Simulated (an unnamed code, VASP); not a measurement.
**Li3Ta2O in VASP and in the unnamed code**

```xyz
6
Lattice="4.6407 0.0000 0.0000 -2.3204 4.0190 0.0000 0.0000 0.0000 5.1962" Properties=species:S:1:pos:R:3 pbc="T T T"
Li   -1.1602    2.0095    0.0000
Li    2.3204    0.0000    0.0000
Li    1.1602    2.0095    0.0000
Ta    0.0000    2.6793    2.5981
Ta    2.3204    1.3397    2.5981
O     0.0000    0.0000    2.5981
```

Change from the starting cell: species swapped into the ScB2Ir3 type (P6/mmm, No. 191).

Alike in both runs: functional PBE; k mesh 6 × 6 × 6; occupations gaussian, width 0.1 eV; no spin polarisation.

The unnamed code relaxed the structure, and its values are those at the end. VASP's run is a single point on that final structure, the one shown.

```csv
,VASP,unnamed code
version,VASP 6.6.1,unnamed code
potentials or method,"VASP PAW PBE potentials, release 64 (Li_sv, Ta_pv, O)","scalar-relativistic, plane waves, PAW"
plane-wave cutoff (eV),750,420
valence electrons in the cell,37,41
```

|  | VASP | unnamed code | unnamed code less VASP |
| --- | --- | --- | --- |
| gap on the k mesh at the Fermi level (eV) | none | none | - |
| pressure (GPa) | 0.0 | 0.1 | +0.11 |

A gap of «none» marks a metal or a gap that the smearing closes. VASP's potentials hold 37 valence electrons a cell and the unnamed code's 41, so a difference there can come from the potentials and not from the codes.

Neither program's run includes spin-orbit coupling.

Cost of the runs:

|  | VASP | unnamed code |
| --- | --- | --- |
| wall time | not given | 145 s |
| run on | 1 core | 1 thread |
| processor | virtual AMD Turin | Arm Neoverse N1 |
| launch command | `mpirun -np 1 vasp_std > vasp.out` | `dft run input.yaml --threads 1 --pin off --max-ram 2560MiB --backend cpu --events-out ev --progress --plain --runs-dir out` |

Each run was timed once on a shared host, so it is rough. The unnamed code's time covers its whole relaxation, of 21 steps. The unnamed code was a development build.
